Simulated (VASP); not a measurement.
# V: electric field gradients with PBE

V:

```
CELL_PARAMETERS angstrom
0.00000 1.90829 1.90829
1.90829 0.00000 1.90829
1.90829 1.90829 0.00000
ATOMIC_POSITIONS crystal
V 0.00000 0.00000 0.00000
```

This isn't the form of V at room conditions, which is bcc.

```yaml
Program: VASP 6.6.1
Task: electric field gradients
Functional: PBE
Potentials_or_basis: VASP PAW PBE potentials, release 64 (V_sv)
Cutoff: 520 eV
k_mesh: 19 × 19 × 19
Occupations: fermi-dirac, width 0.05 eV
Spin: collinear spin, ferromagnetic start
Starting_moments: "[1.5] μB"
Dipole_correction: no
Further_INCAR_settings: ALGO = Normal; EDIFF = 1e-08; NBANDS = 16
```

```yaml
Pressure: 0.2 GPa
Net_moment: 0.00 μB per cell
Largest_electric_field_gradient_by_atom: under 0.05 V/Å² on every atom
Valence_electrons_inside_the_program's_atomic_spheres: V 11.59
```

Levels at points of the mesh, in eV from the Fermi level:
Spin up:
```tsv
k point	band 4	band 5	band 6	band 7	band 8	band 9
(0.00, 0.00, 0.00)	-37.43	-6.82	0.17	0.17	0.17	1.90
```
Spin down:
```
           k point  band 2  band 3  band 4  band 5  band 6  band 7  band 8  band 9  band 10  band 11
(0.00, 0.00, 0.00)  -37.43  -37.43  -37.43   -6.82    0.17    0.17    0.17    1.90     1.90    17.63
```

Run time: 68 s on 1 thread of Intel(R) Xeon(R) Platinum 8259CL CPU @ 2.50GHz (Skylake/Cascade Lake), on a shared host, peak memory 0.18 GiB.

Caveat: the moments typed at the start vanished in this run.
